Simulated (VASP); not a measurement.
The system is CoSi (rocksalt type).

```xyz
2
Lattice="0.0000 2.2924 2.2924 2.2924 0.0000 2.2924 2.2924 2.2924 0.0000" Properties=species:S:1:pos:R:3 pbc="T T T"
Co    0.0000    0.0000    0.0000
Si    2.2924    2.2924    2.2924
```

```yaml
Program: VASP 6.6.1
Task: relaxation of cell and atoms
Functional: PBE
Potentials_or_basis: VASP PAW PBE potentials, release 64 (Co, Si)
Cutoff: 600 eV
k_mesh: 15 × 15 × 15
Occupations: fermi-dirac, width 0.08 eV
Spin: no spin polarisation
```

At the start: pressure 9.2 GPa; volume 12.05 Å³/atom.

Q: How do energy, volume and symmetry change on relaxing?

A: Over 6 steps the energy falls by 17.1 meV/atom and the volume is 12.67 Å³/atom (+5.2 %); space group Fm-3m (No. 225, to 0.1 Å) before and after.

The path:
```tsv
step	energy change (eV)	largest force (eV/Å)	pressure (GPa)	volume (Å³)
1	0.0000	0.0000	9.16	24.09
2	-0.0068	0.0000	-6.88	26.58
3	-0.0342	0.0000	0.20	25.36
4	-0.0342	0.0000	-0.21	25.39
5	-0.0342	0.0000	0.09	25.33
6	-0.0342	0.0000	0.04	25.35
```

Final structure:
```
Co Si
1.0
     0.00000    2.33145    2.33145
     2.33145    0.00000    2.33145
     2.33145    2.33145    0.00000
Co Si
1 1
Direct
  0.00000 0.00000 0.00000
  0.50000 0.50000 0.50000
```

Caveat: the run has no spin polarisation.

Timing: the PBE cell relaxation behind this (2 atoms in its input) took 3.4 min of wall time on one MPI rank of Intel Xeon Platinum 8175M (Skylake/Cascade Lake). The command was `mpirun -np 1 vasp_std > vasp.out`. The host was shared, so the time is rough.
